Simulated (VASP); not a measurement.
A run of VASP 6.6.1 is set up as follows.

File INCAR:

```
PREC = Accurate ; ENCUT = 500
EDIFF = 1E-7 ; ISMEAR = -1
SIGMA = 0.1 ; LREAL = False
LASPH = True ; NELM = 120
ALGO = Normal ; ISIF = 3
LWAVE = False ; LCHARG = False
GGA = PE ; IBRION = 2
NSW = 80 ; EDIFFG = -0.01
GGA_COMPAT = False ; NELMIN = 4
```

The input KPOINTS:

```
Automatic mesh
0
Gamma
  13 13 13
```

POSCAR

```
Nb
1.0
   -1.6502000000      1.6502000000      1.6502000000
    1.6502000000     -1.6502000000      1.6502000000
    1.6502000000      1.6502000000     -1.6502000000
Nb
1
Direct
    0.0000000000      0.0000000000      0.0000000000
```

Potentials or basis: VASP PAW PBE potentials, release 64 (Nb_sv).

Run with:

```sh
$ cat potpaw_PBE.64/Nb_sv/POTCAR > POTCAR
$ mpirun -np 1 vasp_std > vasp.out
```

Question: Predict the relaxed cell.

Answer: a = 2.864 Å, b = 2.864 Å, c = 2.864 Å, α = 109.47°, β = 109.47°, γ = 109.47°.

Question: Predict the relaxed volume.

Answer: 18.08 Å³/atom.

Question: Estimate the space group after relaxing (to 0.1 Å).

Answer: Im-3m (No. 229).

Question: Estimate the band gap on the k mesh.

Answer: Zero (an odd number of electrons rules out a gap without spin polarisation).

Final structure:
```
CELL_PARAMETERS angstrom
-1.65346 1.65346 1.65346
1.65346 -1.65346 1.65346
1.65346 1.65346 -1.65346
ATOMIC_POSITIONS crystal
Nb 0.00000 0.00000 0.00000
```

PBE usually gives volumes a little too large and moduli too small. Zero-point motion and thermal expansion aren't in these numbers.

Time and hardware: the PBE cell relaxation behind this took 36 s of wall time on one MPI rank of Intel Xeon (Emerald Rapids). The host was shared, so the time is rough.
